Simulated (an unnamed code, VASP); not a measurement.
**Two plane-wave programs on Al**

```
CELL_PARAMETERS angstrom
-1.57590 1.65692 1.65798
1.47948 -1.59764 1.50228
1.61445 1.63620 -1.59870
ATOMIC_POSITIONS crystal
Al 0.00000 0.00000 0.00000
```

Alike in both runs: task relaxation of cell and atoms; functional PBE; dispersion D4; k mesh 11 × 12 × 12; occupations fermi-dirac, width 0.05 eV; no spin polarisation.

```csv
,VASP,unnamed code
version,VASP 6.6.1,unnamed code
potentials or method,"VASP PAW PBE potentials, release 64 (Al)",unnamed-code PAW
plane-wave cutoff (eV),600,420
valence electrons in the cell,3,3
```

```tsv
	VASP	unnamed code	unnamed code less VASP
gap on the k mesh at the Fermi level, each at its own relaxed structure (eV)	none	none	-
relaxed volume (Å³/atom)	15.83	15.83	+0.002
relaxed length of the cell vector where the two differ most in proportion (Å)	2.826	2.826	+0.0001
```

A gap of «none» marks a metal or a gap that the smearing closes.

Noted on the unnamed code's run: the plane-wave basis is chosen anew once the cell has moved, so the energies of steps on either side of that aren't comparable.

How long it took:

- unnamed code: 41 s of wall time on 2 threads of an Arm Neoverse V2, started by `dft run input.yaml --threads 2 --pin off --max-ram 5632MiB --backend cpu --events-out ev --progress --plain --runs-dir out`.

Each time is that of a single run on a shared host, so it is rough. The unnamed code's time covers its whole relaxation, of 16 steps. The unnamed code was a development build.
